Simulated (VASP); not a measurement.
The system is CdTe.

```xyz
2
Lattice="-0.0258 3.2542 3.2542 3.2542 -0.0258 3.2542 3.2542 3.2542 -0.0258" Properties=species:S:1:pos:R:3 pbc="T T T"
Cd   -0.0053   -0.0053   -0.0053
Te    1.6259    1.6259    1.6259
```

This cell differs from its parent crystal: strain along [111] -1.2%.

Base run:

- Program: VASP 6.6.1
- Functional: r2SCAN
- Potentials or basis: VASP PAW PBE potentials, release 64 (Cd, Te)
- Cutoff: 550 eV
- k mesh: 6 × 6 × 6
- Occupations: gaussian, width 0.01 eV
- Spin: no spin polarisation

Its results: band gap on the k mesh 1.15 eV; pressure 0.6 GPa.

Question: The run is repeated on the same cell with these changes: functional from r2SCAN to PBE; cutoff from 550 eV to 500 eV; occupations from gaussian, width 0.01 eV to fermi-dirac, width 0.02 eV. What comes out?

Answer: Band gap on the k mesh 0.66 eV; pressure 1.6 GPa.

Caveats: spin-orbit coupling is left out, which moves the levels of the heavy elements; the PAW data sets were made with another functional, which shifts forces and pressure a little (at least some runs); semilocal functionals underestimate gaps, and a narrow one can read as zero (at least some runs).

Wall-clock times with 2 atoms in the input: PBE single point, 41 s; r2SCAN single point, 3.3 min. They ran on one MPI rank of AMD EPYC 7R43 (Zen 3). Launch command: `mpirun -np 1 vasp_std > vasp.out`. The times give a sense of scale, and aren't a controlled comparison. The hosts were shared with other jobs.
